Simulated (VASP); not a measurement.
# Ag2O (Pn-3m) in VASP: notebook

Ag2O is run at these levels: PBEsol; tasks: single point.

All numbers are computed with VASP 6.6.1; they aren't measurements. Logs are shortened: lines on timing, memory, paths and dates and some standing lists are left out, and cuts for length are marked.

**1. The cell of the first run**

The structure is cubic, space group Pn-3m (No. 224). Conventional cell: a = 4.654 Å, b = 4.654 Å, c = 4.654 Å, α = 90.00°, β = 90.00°, γ = 90.00°. Within 2.7 Å of Ag (site symmetry -3m) lie 2 O at 2.02 Å. O (site symmetry -43m) has 4 Ag at 2.02 Å within 2.7 Å.

**2. Single point, PBEsol (16.80 Å³/atom)**

The input, INCAR:

```
SYSTEM = Ag2O
ALGO = Normal
EDIFF = 1E-6
ENCUT = 600
GGA = PS
GGA_COMPAT = .FALSE.
ISIF = 2
ISMEAR = -1
LASPH = .TRUE.
LCHARG = .FALSE.
LREAL = .FALSE.
LWAVE = .FALSE.
NBANDS = 37
NELM = 120
PREC = Accurate
SIGMA = 0.05
```

The input, KPOINTS:

```
k-points
0
G
  6 6 6
  0 0 0
```

The input, POSCAR:

```
Ag2O
1.0
    4.6542354267      0.0000000000      0.0000000000
    0.0000000000      4.6542354267      0.0000000000
    0.0000000000      0.0000000000      4.6542354267
Ag O
4 2
Direct
    0.7500000000      0.2500000000      0.7500000000
    0.7500000000      0.7500000000      0.2500000000
    0.2500000000      0.7500000000      0.7500000000
    0.2500000000      0.2500000000      0.2500000000
    0.5000000000      0.5000000000      0.5000000000
    0.0000000000      0.0000000000      0.0000000000
```

Potentials or basis: VASP PAW PBE potentials, release 64 (Ag, O).

Launch:

```console
$ cat potpaw_PBE.64/Ag/POTCAR potpaw_PBE.64/O/POTCAR > POTCAR
$ mpirun -np 1 vasp_std > vasp.out
```

OUTCAR:

```text
SYSTEM = Ag2O
   EDIFF = 1E-6
   ENCUT = 600
   GGA = PS
   ISIF = 2
   ISMEAR = -1
   LASPH = .TRUE.
   LREAL = .FALSE.
   NELM = 120
   PREC = Accurate

 ion  position               nearest neighbor table
   1  0.750  0.250  0.750-   5 2.02   6 2.02   4 3.29   2 3.29   3 3.29   2 3.29   4 3.29   2 3.29
                             3 3.29   2 3.29   3 3.29   4 3.29   4 3.29   3 3.29
   2  0.750  0.750  0.250-   5 2.02   6 2.02   4 3.29   1 3.29   3 3.29   1 3.29   3 3.29   1 3.29
                             4 3.29   1 3.29   3 3.29   4 3.29   3 3.29   4 3.29
   3  0.250  0.750  0.750-   5 2.02   6 2.02   4 3.29   1 3.29   2 3.29   2 3.29   4 3.29   1 3.29
                             4 3.29   4 3.29   1 3.29   2 3.29   2 3.29   1 3.29
   4  0.250  0.250  0.250-   5 2.02   6 2.02   3 3.29   1 3.29   2 3.29   1 3.29   3 3.29   2 3.29
                             3 3.29   3 3.29   1 3.29   2 3.29   1 3.29   2 3.29
   5  0.500  0.500  0.500-   1 2.02   2 2.02   3 2.02   4 2.02
   6  0.000  0.000  0.000-   1 2.02   2 2.02   3 2.02   4 2.02

  LATTYP: Found a simple cubic cell.
 ALAT       =     4.6542354267

  Lattice vectors:

 A1 = (   4.6542354267,   0.0000000000,   0.0000000000)
 A2 = (   0.0000000000,   4.6542354267,   0.0000000000)
 A3 = (   0.0000000000,   0.0000000000,   4.6542354267)

Analysis of symmetry for initial positions (statically):
=====================================================================
 Subroutine PRICEL returns:
 Original cell was already a primitive cell.

 Routine SETGRP: Setting up the symmetry group for a
 simple cubic supercell.

 Subroutine GETGRP returns: Found 48 space group operations
 (whereof 24 operations were pure point group operations)
 out of a pool of 48 trial point group operations.

The static configuration has the point symmetry T_d .
 The point group associated with its full space group is O_h .

Analysis of symmetry for dynamics (positions and initial velocities):
=====================================================================
 Subroutine PRICEL returns:
 Original cell was already a primitive cell.

 Routine SETGRP: Setting up the symmetry group for a
 simple cubic supercell.

 Subroutine GETGRP returns: Found 48 space group operations
 (whereof 24 operations were pure point group operations)
 out of a pool of 48 trial point group operations.

The dynamic configuration has the point symmetry T_d .
 The point group associated with its full space group is O_h .

 Subroutine INISYM returns: Found 48 space group operations
 (whereof 24 operations are pure point group operations),
 and found     1 'primitive' translations

----------------------------------------------------------------------------------------

                                     Primitive cell

  volume of cell :     100.8196

  direct lattice vectors                    reciprocal lattice vectors
     4.654235427  0.000000000  0.000000000     0.214858061  0.000000000  0.000000000
     0.000000000  4.654235427  0.000000000     0.000000000  0.214858061  0.000000000
     0.000000000  0.000000000  4.654235427     0.000000000  0.000000000  0.214858061

  length of vectors
     4.654235427  4.654235427  4.654235427     0.214858061  0.214858061  0.214858061

  position of ions in fractional coordinates (direct lattice)
     0.750000000  0.250000000  0.750000000
     0.750000000  0.750000000  0.250000000
     0.250000000  0.750000000  0.750000000
     0.250000000  0.250000000  0.250000000
     0.500000000  0.500000000  0.500000000
     0.000000000  0.000000000  0.000000000

  ion indices of the primitive-cell ions
   primitive index   ion index
                 1           1
                 2           2
                 3           3
                 4           4
                 5           5
                 6           6

----------------------------------------------------------------------------------------

 KPOINTS: k-points

Automatic generation of k-mesh.
 Grid dimensions read from file:
 generate k-points for:    6    6    6

 Generating k-lattice:

  Cartesian coordinates                     Fractional coordinates (reciprocal lattice)
     0.035809677  0.000000000  0.000000000     0.166666667  0.000000000  0.000000000
     0.000000000  0.035809677  0.000000000     0.000000000  0.166666667  0.000000000
     0.000000000  0.000000000  0.035809677     0.000000000  0.000000000  0.166666667

  Length of vectors
     0.035809677  0.035809677  0.035809677

  Shift w.r.t. Gamma in fractional coordinates (k-lattice)
     0.000000000  0.000000000  0.000000000

 Subroutine IBZKPT returns following result:
 ===========================================

 Found     20 irreducible k-points:

 Following reciprocal coordinates:
            Coordinates               Weight
  0.000000  0.000000  0.000000      1.000000
  0.166667  0.000000  0.000000      6.000000
  0.333333  0.000000  0.000000      6.000000
  0.500000  0.000000  0.000000      3.000000
  0.166667  0.166667  0.000000     12.000000
  0.333333  0.166667  0.000000     24.000000
[... 12 lines left out ...]
  0.500000  0.500000  0.333333      6.000000
  0.500000  0.500000  0.500000      1.000000
   k-points           NKPTS =     20   k-points in BZ     NKDIM =     20   number of bands    NBANDS=     37
   number of dos      NEDOS =    301   number of ions     NIONS =      6
   total plane-waves  NPLWV =  64000
   dimension x,y,z NGX =    40 NGY =   40 NGZ =   40
   dimension x,y,z NGXF=    80 NGYF=   80 NGZF=   80
   ions per type =               4   2
   NGX,Y,Z   is equivalent  to a cutoff of  14.29, 14.29, 14.29 a.u.
   NGXF,Y,Z  is equivalent  to a cutoff of  28.58, 28.58, 28.58 a.u.
 SYSTEM =  Ag2O
   PREC   = accura    normal or accurate (medium, high low for compatibility)
   ISTART =      0    job   : 0-new  1-cont  2-samecut
   ICHARG =      2    charge: 1-file 2-atom 10-const
   ISPIN  =      1    spin polarized calculation?
   LNONCOLLINEAR =      F non collinear calculations
   LSORBIT =      F    spin-orbit coupling
   LASPH  =      T    aspherical Exc in radial PAW
   ENCUT  =  600.0 eV  44.10 Ry    6.64 a.u.   9.30  9.30  9.30*2*pi/ulx,y,z
   NELM   =    120;   NELMIN=  2; NELMDL= -5     # of ELM steps
   EDIFF  = 0.1E-05   stopping-criterion for ELM
   LREAL  =      F    real-space projection
   EDIFFG = 0.1E-04   stopping-criterion for IOM
   NSW    =      0    number of steps for IOM
   IBRION =     -1    ionic relax: 0-MD 1-quasi-New 2-CG
   NFREE  =      0    steps in history (QN), initial steepest desc. (CG)
   ISIF   =      2    stress and relaxation
   ISYM   =      2    0-nonsym 1-usesym 2-fastsym
   POTIM  = 0.5000    time-step for ionic-motion
   TEBEG  =    0.0;   TEEND  =   0.0 temperature during run
   PSTRESS=    0.0 pullay stress
   NELECT =      56.0000    total number of electrons
   NUPDOWN=      -1.0000    fix difference up-down
   EMIN   =  10.00;   EMAX   =-10.00  energy-range for DOS
   EFERMI =   0.00;   METHOD = LEGACY
   ISMEAR =    -1;   SIGMA  =   0.05  broadening in eV -4-tet -1-fermi 0-gaus
   EFERMI_NEDOS =   21; number of points for ismear=-14 and -15
   IALGO  =     38    algorithm
   IMIX   =      4    mixing-type and parameters
     AMIX     =   0.40;   BMIX     =  1.00
     AMIX_MAG =   1.60;   BMIX_MAG =  1.00
  volume/ion in A,a.u.               =      16.80       113.39
  Fermi-wavevector in a.u.,A,eV,Ry     =   1.345723  2.543049 24.639765  1.810972
  Thomas-Fermi vector in A             =   2.473613
   LORBIT       =      0    0 simple, 1 ext, 2 COOP (PROOUT), +10 PAW based schemes
   GGA     = PS    functional components
   LHFCALC =     F    Hartree Fock is set to
   AEXX    =    0.0000 exact exchange contribution
   IVDW    =     0    specifies the selected vdW correction
   LEPSILON=     F    determine dielectric tensor
   LRPA    =     F    only Hartree local field effects (RPA)
 non-spin polarized calculation
  energy-cutoff  :      600.00
  volume of cell :      100.82
 maximum number of plane-waves:      3407
 NGX is ok and might be reduce to    40
   NGX = 19   NGY = 19   NGZ = 19

 number of electron      56.0000030 magnetization

 Free energy of the ion-electron system (eV)
  ---------------------------------------------------
  ext. energy  EPLUGINS =         0.00000000
  ---------------------------------------------------
  free energy    TOTEN  =       -23.93928998 eV

  energy without entropy =      -23.93765173  energy(sigma->0) =      -23.93847085

 E-fermi :   5.1732     XC(G=0): -11.0197

 val. band max:        5.1357724849   @ k =   0.0000   0.0000   0.0000
 cond. band min:       5.4546716812   @ k =   0.1667   0.0000   0.0000
 fundamental gap:      0.3188991963
 Fermi energy:         5.1731847002

 k-point     1 :       0.0000    0.0000    0.0000
  band No.  band energies     occupation
      1     -14.2000      2.00000
      2     -13.4019      2.00000
      3      -2.3088      2.00000
      4      -2.3088      2.00000
      5      -2.3088      2.00000
      6       0.0618      2.00000
[... 29 lines left out ...]
     36      13.7682      0.00000
     37      13.7682      0.00000

 k-point     2 :       0.1667    0.0000    0.0000
  band No.  band energies     occupation
      1     -14.1498      2.00000
      2     -13.4592      2.00000
      3      -2.2098      2.00000
      4      -2.2098      2.00000
      5      -2.1677      2.00000
      6       0.1477      2.00000
[... 29 lines left out ...]
     36      13.4155      0.00000
     37      13.4155      0.00000

 k-point     3 :       0.3333    0.0000    0.0000
  band No.  band energies     occupation
      1     -14.0107      2.00000
      2     -13.6125      2.00000
      3      -1.9486      2.00000
      4      -1.9486      2.00000
      5      -1.7660      2.00000
      6      -0.4531      2.00000
[... 29 lines left out ...]
     36      12.8765      0.00000
     37      12.8765      0.00000
[... 601 lines left out ...]
 k-point    19 :       0.5000    0.5000    0.3333
  band No.  band energies     occupation
      1     -14.0926      2.00000
      2     -13.4907      2.00000
      3      -2.1092      2.00000
      4      -2.1092      2.00000
      5      -2.0173      2.00000
      6       0.0475      2.00000
[... 29 lines left out ...]
     36      12.1535      0.00000
     37      17.3474      0.00000

 k-point    20 :       0.5000    0.5000    0.5000
  band No.  band energies     occupation
      1     -14.1344      2.00000
      2     -13.4383      2.00000
      3      -2.1540      2.00000
      4      -2.1540      2.00000
      5      -2.1540      2.00000
      6       0.4311      2.00000
[... 29 lines left out ...]
     36      11.4473      0.00000
     37      17.9740      0.00000

------------------------ aborting loop because EDIFF is reached ----------------------------------------

  FORCE on cell =-STRESS in cart. coord.  units (eV):
  Direction    XX          YY          ZZ          XY          YZ          ZX
  --------------------------------------------------------------------------------------
  -------------------------------------------------------------------------------------
  Total        1.8472296      1.8472296      1.8472296      0.0000000     -0.0000000      0.0000000
  in kB       29.3552923     29.3552923     29.3552923      0.0000000     -0.0000000      0.0000000
  external PRESSURE =      29.3552923 kB  Pullay stress =       0.0000000 kB

 VOLUME and BASIS-vectors are now :
 -----------------------------------------------------------------------------
  energy-cutoff  :      600.00
  volume of cell :      100.82
      direct lattice vectors                 reciprocal lattice vectors
     4.654235427  0.000000000  0.000000000     0.214858061  0.000000000  0.000000000
     0.000000000  4.654235427  0.000000000     0.000000000  0.214858061  0.000000000
     0.000000000  0.000000000  4.654235427     0.000000000  0.000000000  0.214858061

 POSITION                                       TOTAL-FORCE (eV/Angst)
 -----------------------------------------------------------------------------------
      3.49068      1.16356      3.49068        -0.000000     -0.000000      0.000000
      3.49068      3.49068      1.16356         0.000000     -0.000000      0.000000
      1.16356      3.49068      3.49068         0.000000      0.000000     -0.000000
      1.16356      1.16356      1.16356        -0.000000      0.000000      0.000000
      2.32712      2.32712      2.32712         0.000000     -0.000000      0.000000
      0.00000      0.00000      0.00000         0.000000     -0.000000      0.000000
 -----------------------------------------------------------------------------------
    total drift:                                0.000000     -0.000000     -0.000000

  FREE ENERGIE OF THE ION-ELECTRON SYSTEM (eV)
  ---------------------------------------------------
  free  energy   TOTEN  =       -23.9392899832 eV

  energy  without entropy=      -23.9376517259  energy(sigma->0) =      -23.93847085
```

Wall time 1.8 min (1 thread of AMD EPYC 7R43 (Zen 3), shared host); peak memory 0.24 GiB.

Results:

```yaml
Free_energy: -23.9393 eV
Pressure: 2.9 GPa
```

Caveat: the PAW data sets were made with another functional, which shifts forces and pressure a little.

**3. Single point, PBEsol (17.15 Å³/atom)**

This run uses another cell than the first one, of 17.15 Å³/atom.

The input, INCAR:

```
SYSTEM = Ag2O
PREC = Accurate
ENCUT = 600
EDIFF = 1E-6
ISMEAR = -1
SIGMA = 0.05
LREAL = .FALSE.
LASPH = .TRUE.
NELM = 120
ALGO = Normal
ISIF = 2
LWAVE = .FALSE.
LCHARG = .TRUE.
GGA = PS
LELF = .TRUE.
LVHAR = .TRUE.
NBANDS = 37
GGA_COMPAT = .FALSE.
```

The input, KPOINTS:

```
regular mesh
0
G
  6 6 6
  0 0 0
```

Edit POSCAR of step 2 so:

```diff
@@ -2,5 +2,5 @@
 1.0
-    4.6542354267      0.0000000000      0.0000000000
-    0.0000000000      4.6542354267      0.0000000000
-    0.0000000000      0.0000000000      4.6542354267
+    4.6863346164      0.0000000000      0.0000000000
+    0.0000000000      4.6863346164      0.0000000000
+    0.0000000000      0.0000000000      4.6863346164
 Ag O
```

Potentials or basis: VASP PAW PBE potentials, release 64 (Ag, O).

Launch:

```console
$ cat potpaw_PBE.64/Ag/POTCAR potpaw_PBE.64/O/POTCAR > POTCAR
$ mpirun -np 1 vasp_std > vasp.out
```

Run time: 2.6 min. Hardware: 1 thread of AMD EPYC 7R43 (Zen 3), shared host; peak memory 0.24 GiB.

The run converged. Its results:

```yaml
Free_energy: -23.9670 eV
Pressure: 0.9 GPa
```

Levels at points of the mesh, in eV from the Fermi level:
```csv
k point,band 24,band 25,band 26,band 27,band 28,band 29,band 30,band 31,band 32,band 33
"(0.00, 0.00, 0.00)",-2.77,-2.77,-0.09,-0.09,-0.09,-0.07,1.74,1.74,7.23,7.23
"(0.50, 0.00, 0.00)",-2.85,-1.78,-1.78,-0.59,-0.59,1.98,1.98,4.56,4.56,6.88
"(0.50, 0.50, 0.00)",-2.16,-1.79,-1.79,-0.95,-0.95,1.92,1.92,3.62,3.62,6.66
"(0.50, 0.50, 0.50)",-2.86,-1.85,-0.81,-0.81,-0.81,2.31,2.31,2.31,4.80,4.80
```

Caveat: the PAW data sets were made with another functional, which shifts forces and pressure a little.

**4. Single point, PBEsol (17.85 Å³/atom)**

This run uses another cell than the first one, of 17.85 Å³/atom.

The input, INCAR:

```
ALGO = Normal
EDIFF = 1E-6
ENCUT = 600
GGA = PS
GGA_COMPAT = F
ISIF = 2
ISMEAR = -1
LASPH = T
LCHARG = F
LREAL = F
LWAVE = F
NBANDS = 37
NELM = 120
PREC = Accurate
SIGMA = 0.05
```

The input, KPOINTS:

```
k-points
0
Gamma
  6 6 6
```

Edit POSCAR of step 3 so:

```diff
@@ -2,5 +2,5 @@
 1.0
-    4.6863346164      0.0000000000      0.0000000000
-    0.0000000000      4.6863346164      0.0000000000
-    0.0000000000      0.0000000000      4.6863346164
+    4.7492459437      0.0000000000      0.0000000000
+    0.0000000000      4.7492459437      0.0000000000
+    0.0000000000      0.0000000000      4.7492459437
 Ag O
```

Launch:

```console
$ cat potpaw_PBE.64/Ag/POTCAR potpaw_PBE.64/O/POTCAR > POTCAR
$ mpirun -np 1 vasp_std > vasp.out
```

Run time: 2.4 min. Hardware: 1 thread of AMD EPYC 7R43 (Zen 3), shared host; peak memory 0.23 GiB.

The run converged. Its results:

| Item | Value |
| --- | --- |
| Free energy | -23.9503 eV |
| Pressure | -2.4 GPa |
| Band gap on the k mesh | zero (filled and empty bands touch) |

Levels at points of the mesh, in eV from the Fermi level:
```csv
k point,band 25,band 26,band 27,band 28,band 29,band 30,band 31,band 32
"(0.00, 0.00, 0.00)",-2.66,-0.12,-0.08,-0.08,-0.08,1.91,1.91,7.05
"(0.50, 0.00, 0.00)",-1.67,-1.67,-0.55,-0.55,1.93,1.93,4.60,4.60
"(0.50, 0.50, 0.00)",-1.68,-1.68,-0.89,-0.89,1.94,1.94,3.59,3.59
"(0.50, 0.50, 0.50)",-1.82,-0.76,-0.76,-0.76,2.45,2.45,2.45,4.70
```

Caveat: the PAW data sets were made with another functional, which shifts forces and pressure a little.

**5. The runs side by side**

```csv
cell,pressure (GPa)
"a = 4.654 Å, 6 atoms",2.9
"a = 4.686 Å, 6 atoms",0.9
"a = 4.749 Å, 6 atoms",-2.4
```

Alike in all rows: task single point; level PBEsol; potentials or basis VASP PAW PBE potentials, release 64 (Ag, O); no spin polarisation; k mesh 6 × 6 × 6; cutoff (eV) 600; smearing fermi-dirac 0.05 eV.

Caveats: the PAW data sets were made with another functional, which shifts forces and pressure a little.

Total energies depend on the potentials used, so only differences within one code and one set of settings carry meaning.
